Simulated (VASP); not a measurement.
# TiO2 (P4_2/mnm) in VASP: single point with PBE+U

Aim: the single point of TiO2 with PBE+U.

Program: VASP 6.6.1. These are calculated values, not measurements. Logs are shortened: lines on timing, memory, paths and dates and some standing lists are left out, and cuts for length are marked.

**1. The cell of the first run**

It takes space group P4_2/mnm (No. 136, tetragonal). Conventional cell: a = 4.611 Å, b = 4.611 Å, c = 2.973 Å, α = 90.00°, β = 90.00°, γ = 90.00°. Within 2.6 Å of O (site symmetry m2m) lie 3 Ti at 1.95 to 1.99 Å and 1 O at 2.54 Å. Ti (site symmetry mmm) has 6 O at 1.95 to 1.99 Å within 2.6 Å.

**2. Single point, PBE+U, collinear spin, zero start**

File INCAR:

```
PREC = Accurate
ENCUT = 520
EDIFF = 1E-6
ISMEAR = 0
SIGMA = 0.1
LREAL = False
LASPH = True
NELM = 150
ALGO = Normal
ISIF = 2
LWAVE = False
LCHARG = False
ISPIN = 2
MAGMOM = 0 0 0 0 0 0 0 0 0 0 0 0
LORBIT = 11
LMAXMIX = 4
LDAU = True
LDAUTYPE = 2
LDAUL = -1 2
LDAUU = 0 3
LDAUJ = 0 0
LDAUPRINT = 1
GGA = PE
NBANDS = 64
```

File KPOINTS:

```
Automatic mesh
0
Gamma
  4 2 6
```

File POSCAR:

```
TiO2
1.0
    4.6107000000      0.0000000000      0.0000000000
    0.0000000000      9.2214000000      0.0000000000
    0.0000000000      0.0000000000      2.9732000000
O Ti
8 4
Direct
    0.3053000000      0.1526500000      0.0000000000
    0.3053000000      0.6526500000      0.0000000000
    0.1947000000      0.4026500000      0.5000000000
    0.1947000000      0.9026500000      0.5000000000
    0.6947000000      0.3473500000      0.0000000000
    0.6947000000      0.8473500000      0.0000000000
    0.8053000000      0.0973500000      0.5000000000
    0.8053000000      0.5973500000      0.5000000000
    0.0000000000      0.0000000000      0.0000000000
    0.0000000000      0.5000000000      0.0000000000
    0.5000000000      0.2500000000      0.5000000000
    0.5000000000      0.7500000000      0.5000000000
```

Potentials or basis: VASP PAW PBE potentials, release 64 (O, Ti_sv).

On the command line:

```sh
$ cat potpaw_PBE.64/O/POTCAR potpaw_PBE.64/Ti_sv/POTCAR > POTCAR
$ mpirun -np 1 vasp_std > vasp.out
```

OUTCAR:

```text
PREC = Accurate
   ENCUT = 520
   EDIFF = 1E-6
   ISMEAR = 0
   LREAL = False
   LASPH = True
   NELM = 150
   ISIF = 2
   ISPIN = 2
   LORBIT = 11
   GGA = PE

 ion  position               nearest neighbor table
   1  0.305  0.153  0.000-  11 1.95  11 1.95   9 1.99
   2  0.305  0.653  0.000-  12 1.95  12 1.95  10 1.99
   3  0.195  0.403  0.500-  10 1.95  10 1.95  11 1.99
   4  0.195  0.903  0.500-   9 1.95   9 1.95  12 1.99
   5  0.695  0.347  0.000-  11 1.95  11 1.95  10 1.99
   6  0.695  0.847  0.000-  12 1.95  12 1.95   9 1.99
   7  0.805  0.097  0.500-   9 1.95   9 1.95  11 1.99
   8  0.805  0.597  0.500-  10 1.95  10 1.95  12 1.99
   9  0.000  0.000  0.000-   4 1.95   7 1.95   4 1.95   7 1.95   6 1.99   1 1.99
  10  0.000  0.500  0.000-   3 1.95   8 1.95   3 1.95   8 1.95   5 1.99   2 1.99
  11  0.500  0.250  0.500-   1 1.95   5 1.95   1 1.95   5 1.95   3 1.99   7 1.99
  12  0.500  0.750  0.500-   2 1.95   6 1.95   2 1.95   6 1.95   4 1.99   8 1.99

  LATTYP: Found a simple orthorhombic cell.
 ALAT       =     2.9732000000
 B/A-ratio  =     1.5507533970
 C/A-ratio  =     3.1015067940

  Lattice vectors:

 A1 = (   0.0000000000,   0.0000000000,   2.9732000000)
 A2 = (   4.6107000000,   0.0000000000,   0.0000000000)
 A3 = (   0.0000000000,   9.2214000000,   0.0000000000)

Analysis of symmetry for initial positions (statically):
=====================================================================
 Subroutine PRICEL returns following result:

  LATTYP: Found a simple tetragonal cell.
 ALAT       =     4.6107000000
 C/A-ratio  =     0.6448478539
[... 12 lines left out ...]
 Subroutine GETGRP returns: Found  8 space group operations
 (whereof  4 operations were pure point group operations)
 out of a pool of  8 trial point group operations.

The static configuration has the point symmetry C_2h.
 The point group associated with its full space group is D_2h.

Analysis of symmetry for dynamics (positions and initial velocities):
=====================================================================
 Subroutine PRICEL returns following result:

  LATTYP: Found a simple tetragonal cell.
 ALAT       =     4.6107000000
 C/A-ratio  =     0.6448478539
[... 12 lines left out ...]
 Subroutine GETGRP returns: Found  8 space group operations
 (whereof  4 operations were pure point group operations)
 out of a pool of  8 trial point group operations.

The dynamic configuration has the point symmetry C_2h.
 The point group associated with its full space group is D_2h.

Analysis of structural, dynamic, and magnetic symmetry:
=====================================================================
 Subroutine PRICEL returns following result:

  LATTYP: Found a simple tetragonal cell.
 ALAT       =     4.6107000000
 C/A-ratio  =     0.6448478539
[... 12 lines left out ...]
 Subroutine GETGRP returns: Found  8 space group operations
 (whereof  4 operations were pure point group operations)
 out of a pool of  8 trial point group operations.

The overall configuration has the point symmetry C_2h.
 The point group associated with its full space group is D_2h.

 Subroutine INISYM returns: Found  8 space group operations
 (whereof  4 operations are pure point group operations),
 and found     2 'primitive' translations

----------------------------------------------------------------------------------------

                                     Primitive cell

  volume of cell :      63.2059

  direct lattice vectors                    reciprocal lattice vectors
     4.610700000  0.000000000  0.000000000     0.216886807  0.000000000  0.000000000
     0.000000000  4.610700000  0.000000000     0.000000000  0.216886807  0.000000000
     0.000000000  0.000000000  2.973200000     0.000000000  0.000000000  0.336337952
[... 123 lines left out ...]
   IVDW    =     0    specifies the selected vdW correction
   LEPSILON=     F    determine dielectric tensor
   LRPA    =     F    only Hartree local field effects (RPA)
 spin polarized calculation
 Gauss-broadening in eV      SIGMA  =   0.10
  energy-cutoff  :      520.00
  volume of cell :      126.41
 maximum number of plane-waves:      3430
 NGX is ok and might be reduce to    36

 number of electron      96.0000022 magnetization       0.0000000

atom =   9  type =  2  l = 2

 onsite density matrix

spin component  1
[... 116 lines left out ...]
  o =  0.0846  v =  0.5522  0.0000 -0.8337 -0.0000 -0.0000  0.0000  0.0000  0.0000  0.0000  0.0000      0.0000  0.0000  0.0000  0.0000  0.0000  0.0000  0.0000  0.0000  0.0000  0.0000
  o =  0.0846  v =  0.0000  0.0000  0.0000  0.0000  0.0000  0.5522  0.0000 -0.8337 -0.0000 -0.0000      0.0000  0.0000  0.0000  0.0000  0.0000  0.0000  0.0000  0.0000  0.0000  0.0000
  o =  0.1032  v =  0.0000 -0.7071 -0.0000  0.7071 -0.0000  0.0000  0.0000  0.0000  0.0000  0.0000      0.0000  0.0000  0.0000  0.0000  0.0000  0.0000  0.0000  0.0000  0.0000  0.0000
  o =  0.1032  v =  0.0000  0.0000  0.0000  0.0000  0.0000 -0.0000  0.7071  0.0000 -0.7071  0.0000      0.0000  0.0000  0.0000  0.0000  0.0000  0.0000  0.0000  0.0000  0.0000  0.0000
  o =  0.1044  v = -0.0000  0.0000  0.0000 -0.0000 -1.0000  0.0000  0.0000  0.0000  0.0000  0.0000      0.0000  0.0000  0.0000  0.0000  0.0000  0.0000  0.0000  0.0000  0.0000  0.0000
  o =  0.1044  v =  0.0000  0.0000  0.0000  0.0000  0.0000 -0.0000 -0.0000 -0.0000  0.0000  1.0000      0.0000  0.0000  0.0000  0.0000  0.0000  0.0000  0.0000  0.0000  0.0000  0.0000
  o =  0.2455  v = -0.8337  0.0000 -0.5522  0.0000  0.0000  0.0000  0.0000  0.0000  0.0000  0.0000      0.0000  0.0000  0.0000  0.0000  0.0000  0.0000  0.0000  0.0000  0.0000  0.0000
  o =  0.2455  v =  0.0000  0.0000  0.0000  0.0000  0.0000 -0.8337  0.0000 -0.5522  0.0000 -0.0000      0.0000  0.0000  0.0000  0.0000  0.0000  0.0000  0.0000  0.0000  0.0000  0.0000
  o =  0.2737  v = -0.0000 -0.7071 -0.0000 -0.7071  0.0000  0.0000  0.0000  0.0000  0.0000  0.0000      0.0000  0.0000  0.0000  0.0000  0.0000  0.0000  0.0000  0.0000  0.0000  0.0000
  o =  0.2737  v =  0.0000  0.0000  0.0000  0.0000  0.0000 -0.0000 -0.7071 -0.0000 -0.7071  0.0000      0.0000  0.0000  0.0000  0.0000  0.0000  0.0000  0.0000  0.0000  0.0000  0.0000

 number of electron      96.0000022 magnetization      -0.0000000

 Free energy of the ion-electron system (eV)
  ---------------------------------------------------
  ext. energy  EPLUGINS =         0.00000000
  ---------------------------------------------------
  free energy    TOTEN  =       -99.31696410 eV

  energy without entropy =      -99.31696410  energy(sigma->0) =      -99.31696410

 E-fermi :   5.5608     XC(G=0): -11.3556

 val. band max:        4.9521948422   @ k =   0.0000   0.0000   0.0000
 cond. band min:       7.1801088288   @ k =   0.0000   0.0000   0.0000
 fundamental gap:      2.2279139865
 Fermi energy:         5.5607646818

 spin component 1

 k-point     1 :       0.0000    0.0000    0.0000
  band No.  band energies     occupation
      1     -52.7940      1.00000
      2     -52.7863      1.00000
      3     -52.7863      1.00000
      4     -52.7787      1.00000
      5     -29.0492      1.00000
      6     -29.0492      1.00000
[... 1501 lines left out ...]
     59       8.8635      0.00000
     60       8.8635      0.00000
 Fermi energy:         5.5607646818

 spin component 2

 k-point     1 :       0.0000    0.0000    0.0000
  band No.  band energies     occupation
      1     -52.7940      1.00000
      2     -52.7863      1.00000
      3     -52.7863      1.00000
      4     -52.7787      1.00000
      5     -29.0492      1.00000
      6     -29.0492      1.00000
[... 1501 lines left out ...]
     59       8.8635      0.00000
     60       8.8635      0.00000
 [bands above 60 left out]

------------------------ aborting loop because EDIFF is reached ----------------------------------------

  FORCE on cell =-STRESS in cart. coord.  units (eV):
  Direction    XX          YY          ZZ          XY          YZ          ZX
  --------------------------------------------------------------------------------------
  -------------------------------------------------------------------------------------
  Total        5.9050069      5.9067661      7.6863568     -0.0000000      0.0000000      0.0000000
  in kB       74.8416137     74.8639102     97.4189118     -0.0000000      0.0000000      0.0000000
  external PRESSURE =      82.3748119 kB  Pullay stress =       0.0000000 kB

 VOLUME and BASIS-vectors are now :
 -----------------------------------------------------------------------------
  energy-cutoff  :      520.00
  volume of cell :      126.41
      direct lattice vectors                 reciprocal lattice vectors
     4.610700000  0.000000000  0.000000000     0.216886807  0.000000000  0.000000000
     0.000000000  9.221400000  0.000000000     0.000000000  0.108443403  0.000000000
     0.000000000  0.000000000  2.973200000     0.000000000  0.000000000  0.336337952

 POSITION                                       TOTAL-FORCE (eV/Angst)
 -----------------------------------------------------------------------------------
      1.40765      1.40765      0.00000        -0.139265     -0.139117      0.000000
      1.40765      6.01835      0.00000        -0.139265     -0.139117      0.000000
      0.89770      3.71300      1.48660         0.139265     -0.139117     -0.000000
      0.89770      8.32370      1.48660         0.139265     -0.139117     -0.000000
      3.20305      3.20305      0.00000         0.139265      0.139117     -0.000000
      3.20305      7.81375      0.00000         0.139265      0.139117      0.000000
      3.71300      0.89770      1.48660        -0.139265      0.139117     -0.000000
      3.71300      5.50840      1.48660        -0.139265      0.139117      0.000000
      0.00000      0.00000      0.00000        -0.000000      0.000000     -0.000000
      0.00000      4.61070      0.00000        -0.000000      0.000000     -0.000000
      2.30535      2.30535      1.48660        -0.000000      0.000000     -0.000000
      2.30535      6.91605      1.48660        -0.000000      0.000000     -0.000000
 -----------------------------------------------------------------------------------
    total drift:                                0.000000      0.000000      0.000000

  FREE ENERGIE OF THE ION-ELECTRON SYSTEM (eV)
  ---------------------------------------------------
  free  energy   TOTEN  =       -99.3169641022 eV

  energy  without entropy=      -99.3169641022  energy(sigma->0) =      -99.31696410

 total charge

# of ion       s       p       d       tot
------------------------------------------
    1        1.570   3.520   0.000   5.090
    2        1.570   3.520   0.000   5.090
    3        1.570   3.520   0.000   5.090
    4        1.570   3.520   0.000   5.090
    5        1.570   3.520   0.000   5.090
    6        1.570   3.520   0.000   5.090
    7        1.570   3.520   0.000   5.090
    8        1.570   3.520   0.000   5.090
    9        2.227   6.306   1.595  10.129
   10        2.227   6.306   1.595  10.129
   11        2.227   6.306   1.595  10.129
   12        2.227   6.306   1.595  10.129
--------------------------------------------------
tot         21.471  53.382   6.381  81.234

 magnetization (x)

# of ion       s       p       d       tot
------------------------------------------
    1        0.000   0.000   0.000   0.000
    2        0.000   0.000   0.000   0.000
    3        0.000   0.000   0.000   0.000
    4        0.000   0.000   0.000   0.000
    5        0.000   0.000   0.000   0.000
    6        0.000   0.000   0.000   0.000
    7        0.000   0.000   0.000   0.000
    8        0.000   0.000   0.000   0.000
    9        0.000  -0.000  -0.000  -0.000
   10        0.000  -0.000  -0.000  -0.000
   11        0.000  -0.000  -0.000  -0.000
   12        0.000  -0.000  -0.000  -0.000
--------------------------------------------------
tot          0.000   0.000  -0.000   0.000
```

It took 9.1 min on 1 thread of Intel Xeon 8481C, shared host; peak memory 0.43 GiB.

Results:

```yaml
Free_energy: -99.3170 eV
Pressure: 8.2 GPa
Largest_force: 0.197 eV/Å
Band_gap_on_the_k_mesh: 2.23 eV
Net_moment: 0.00 μB per cell
Valence_electrons_inside_the_program's_atomic_spheres: O 5.09; Ti 10.13
```

Forces on the atoms (eV/Å):
```
O   -0.139 -0.139  0.000
O   -0.139 -0.139  0.000
O    0.139 -0.139  0.000
O    0.139 -0.139  0.000
O    0.139  0.139  0.000
O    0.139  0.139  0.000
O   -0.139  0.139  0.000
O   -0.139  0.139  0.000
Ti   0.000  0.000  0.000
Ti   0.000  0.000  0.000
Ti   0.000  0.000  0.000
Ti   0.000  0.000  0.000
```

Stress tensor (GPa, compression positive):
```
7.48 0.00 0.00
0.00 7.49 0.00
0.00 0.00 9.74
```

Levels at points of the mesh, in eV from the valence-band top:
Spin up:
```csv
k point,band 46,band 47,band 48,band 49,band 50,band 51
"(0.00, 0.00, 0.00)",-0.49,-0.49,0.00,2.23,2.47,2.77
"(0.50, 0.00, 0.00)",-1.12,-0.76,-0.76,2.24,2.24,2.85
"(0.00, 0.50, 0.00)",-0.84,-0.24,-0.24,2.50,2.50,2.80
"(0.50, 0.50, 0.00)",-1.09,-1.09,-1.09,2.59,2.59,2.59
"(0.00, 0.00, 0.50)",-1.46,-1.06,-1.06,2.26,2.26,3.26
"(0.50, 0.00, 0.50)",-1.06,-0.72,-0.72,2.26,2.26,2.90
"(0.00, 0.50, 0.50)",-1.61,-1.61,-1.61,2.76,2.76,2.76
"(0.50, 0.50, 0.50)",-0.91,-0.91,-0.91,2.51,2.51,2.51
```
Spin down:
| k point | band 46 | band 47 | band 48 | band 49 | band 50 | band 51 |
| --- | --- | --- | --- | --- | --- | --- |
| (0.00, 0.00, 0.00) | -0.49 | -0.49 | 0.00 | 2.23 | 2.47 | 2.77 |
| (0.50, 0.00, 0.00) | -1.12 | -0.76 | -0.76 | 2.24 | 2.24 | 2.85 |
| (0.00, 0.50, 0.00) | -0.84 | -0.24 | -0.24 | 2.50 | 2.50 | 2.80 |
| (0.50, 0.50, 0.00) | -1.09 | -1.09 | -1.09 | 2.59 | 2.59 | 2.59 |
| (0.00, 0.00, 0.50) | -1.46 | -1.06 | -1.06 | 2.26 | 2.26 | 3.26 |
| (0.50, 0.00, 0.50) | -1.06 | -0.72 | -0.72 | 2.26 | 2.26 | 2.90 |
| (0.00, 0.50, 0.50) | -1.61 | -1.61 | -1.61 | 2.76 | 2.76 | 2.76 |
| (0.50, 0.50, 0.50) | -0.91 | -0.91 | -0.91 | 2.51 | 2.51 | 2.51 |

Eigenvalues of the final occupation matrices:
```csv
site,spin,trace,eigenvalues
site 9 d,1,0.81,0.08 0.10 0.10 0.25 0.27
site 9 d,2,0.81,0.08 0.10 0.10 0.25 0.27
site 10 d,1,0.81,0.08 0.10 0.10 0.25 0.27
site 10 d,2,0.81,0.08 0.10 0.10 0.25 0.27
site 11 d,1,0.81,0.08 0.10 0.10 0.25 0.27
site 11 d,2,0.81,0.08 0.10 0.10 0.25 0.27
site 12 d,1,0.81,0.08 0.10 0.10 0.25 0.27
site 12 d,2,0.81,0.08 0.10 0.10 0.25 0.27
```

Caveat: the cell stands under pressure. A k mesh can miss the band edges.
